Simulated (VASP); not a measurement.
A run of VASP 6.6.1 is set up as follows.

File INCAR:

```
SYSTEM = C
PREC     = Accurate       ! precision mode
ENCUT    = 520            ! plane-wave cutoff, eV
EDIFF    = 1E-8           ! SCF threshold, eV
ISMEAR   = -1             ! smearing method
SIGMA    = 0.03           ! smearing width, eV
LREAL    = .FALSE.        ! projectors in reciprocal space
LASPH    = .TRUE.         ! aspherical terms in the spheres
NELM     = 60             ! most SCF steps
ALGO     = Normal         ! electronic algorithm
ISIF     = 2              ! what is computed and relaxed
LWAVE    = .FALSE.        ! write WAVECAR
LCHARG   = .FALSE.        ! write CHGCAR
GGA      = CA             ! functional
LEFG     = .TRUE.       
NBANDS   = 8              ! bands
```

The input KPOINTS:

```
Automatic mesh
0
G
  16 16 16
  0 0 0
```

POSCAR

```
C
1.0
    0.0000000000      1.5429626004      1.5429626004
    1.5429626004      0.0000000000      1.5429626004
    1.5429626004      1.5429626004      0.0000000000
C
1
Direct
    0.0000000000      0.0000000000      0.0000000000
```

Potentials or basis: VASP PAW LDA potentials, release 64 (C).

Launch:

```sh
$ cat potpaw_LDA.64/C/POTCAR > POTCAR
$ mpirun -np 1 vasp_std > vasp.out
```

Q: Estimate the pressure.

A: -9.7 GPa.

Q: What does it give for the band gap on the k mesh?

A: Zero (band 2 reaches 15.35 eV, above the bottom of band 3 at 4.04 eV).

Caveat: without QUAD_EFG the Cq values of the log hold for a quadrupole moment of 1 mb, not for the nuclei.

Timing: the VASP run behind this took 4.9 s (wall time) on one MPI rank of Intel Xeon Platinum 8259CL (Skylake/Cascade Lake). The host was shared with other jobs, which can slow a run.
